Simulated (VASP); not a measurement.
Wanted: the native input for a VASP 6.6.1 run.

```yaml
Task: relaxation of cell and atoms
Functional: PBEsol
Potentials_or_basis: VASP PAW PBE potentials, release 64 (K_sv)
Cutoff: 500 eV
k_mesh: 7 × 7 × 7
Occupations: fermi-dirac, width 0.1 eV
Spin: no spin polarisation
Target_pressure: 10 GPa
Dipole_correction: no
Further_INCAR_settings: ALGO = Normal; EDIFF = 1e-07; IBRION = 2; EDIFFG = -0.01; NSW = 80; ISIF = 3
```

The structure of K lies in POSCAR:

```
K
1.0
   -2.6125000000      2.6125000000      2.6125000000
    2.6125000000     -2.6125000000      2.6125000000
    2.6125000000      2.6125000000     -2.6125000000
K
1
Direct
    0.0000000000      0.0000000000      0.0000000000
```

These files were run (other wordings do the same):

INCAR

```
SYSTEM = K
ALGO = Normal ; EDIFF = 1E-7
EDIFFG = -0.01 ; ENCUT = 500
GGA = PS ; GGA_COMPAT = .FALSE.
IBRION = 2 ; ISIF = 3
ISMEAR = -1 ; LASPH = .TRUE.
LCHARG = .FALSE. ; LREAL = .FALSE.
LWAVE = .FALSE. ; NELM = 120
NELMIN = 4 ; NSW = 80
PREC = Accurate ; PSTRESS = 100.0
SIGMA = 0.1
```

KPOINTS

```
k-points
0
G
  7 7 7
  0 0 0
```

Potentials or basis: VASP PAW PBE potentials, release 64 (K_sv).

The run is started by

```console
$ cat potpaw_PBE.64/K_sv/POTCAR > POTCAR
$ mpirun -np 1 vasp_std > vasp.out
```

Results of the run:

- Relaxed volume: 34.46 Å³/atom
- Relaxed cell: a = 3.551 Å, b = 3.551 Å, c = 3.551 Å, α = 109.47°, β = 109.47°, γ = 109.47°
- Space group after relaxing (to 0.1 Å): Im-3m (No. 229)
- Energy change on relaxing (the run minimises the enthalpy): +647.6 meV/atom
- Ionic steps: 2
- Pressure after relaxing: 10.0 GPa
- Band gap on the k mesh: zero (an odd number of electrons rules out a gap without spin polarisation)

Caveat: the cell is relaxed towards a set pressure, so the run minimises the enthalpy, not the energy; the volume moved by over 15 % at a fixed basis, so the end points are rough; the PAW data sets were made with another functional, which shifts forces and pressure a little.

Run time: 25 s on 1 thread of Intel Xeon 8481C (shared host), peak memory 0.21 GiB.
